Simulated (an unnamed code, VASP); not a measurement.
**CaF2: VASP beside the unnamed code**

```
Ca F
1.0
     3.74957    0.00937    0.00000
     0.00937    3.74957    0.00000
     0.00000    0.00000    3.02289
Ca F
1 2
Direct
  0.00000 0.00000 0.50000
  0.00000 0.50000 0.00000
  0.50000 0.00000 0.00000
```

Change from the starting cell: strain +0.0050 x Voigt [0, 0, 0, 0, 0, 1], atoms carried along.

Alike in both runs: task single point; functional PBE; k mesh 6 × 6 × 8; occupations gaussian, width 0.05 eV; no spin polarisation.

|  | VASP | unnamed code |
| --- | --- | --- |
| version | VASP 6.6.1 | unnamed code |
| potentials or method | VASP PAW PBE potentials, release 64 (Ca_sv, F) | scalar-relativistic, plane waves, PAW |
| plane-wave cutoff (eV) | 600 | 420 |
| valence electrons in the cell | 24 | 24 |

```tsv
	VASP	unnamed code	unnamed code less VASP
gap on the k mesh at the Fermi level (eV)	5.15	5.15	+0.009
least direct gap on the mesh (eV)	5.72	5.73	+0.009
pressure (GPa)	-0.1	-0.2	-0.11
traceless stress, the component that is largest in VASP (GPa)	-0.25	-0.26	-0.002
```

The functional is the same, so the differences come from potentials, cutoffs and numerics.
